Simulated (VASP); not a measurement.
A run of VASP 6.6.1 is set up as follows.

Contents of INCAR:

```
ALGO = Normal
EDIFF = 1E-6
ENCUT = 600
GGA = CA
GGA_COMPAT = F
ISIF = 2
ISMEAR = -1
ISPIN = 2
LASPH = T
LCHARG = T
LELF = T
LMAXMIX = 6
LORBIT = 11
LREAL = F
LVHAR = T
LWAVE = F
MAGMOM = 4 0
NBANDS = 28
NELM = 200
PREC = Accurate
SIGMA = 0.05
```

The input KPOINTS:

```
k-points
0
Gamma
  8 8 8
```

The input POSCAR:

```
HoHg
1.0
    3.6460000000      0.0000000000      0.0000000000
    0.0000000000      3.6460000000      0.0000000000
    0.0000000000      0.0000000000      3.6460000000
Ho Hg
1 1
Direct
    0.5000000000      0.5000000000      0.5000000000
    0.0000000000      0.0000000000      0.0000000000
```

Potentials or basis: VASP PAW PBE potentials, release 64 (Ho, Hg).

Launch:

```sh
$ cat potpaw_PBE.64/Ho/POTCAR potpaw_PBE.64/Hg/POTCAR > POTCAR
$ mpirun -np 1 vasp_std > vasp.out
```

Estimate the site moments.

Ho +3.43; Hg -0.00 μB.

What does it give for the net moment?

3.51 μB per cell.

What does it give for the pressure?

-0.7 GPa.

Caveat: the magnetic or orbital state may not be the lowest; the PAW data sets were made with another functional, which shifts forces and pressure a little. The state reached can hang on the start; a lower one may exist.

The LDA single point behind this (2 atoms in its input) took 2.3 min on one MPI rank of Intel Xeon (Emerald Rapids). The host was shared with other jobs.
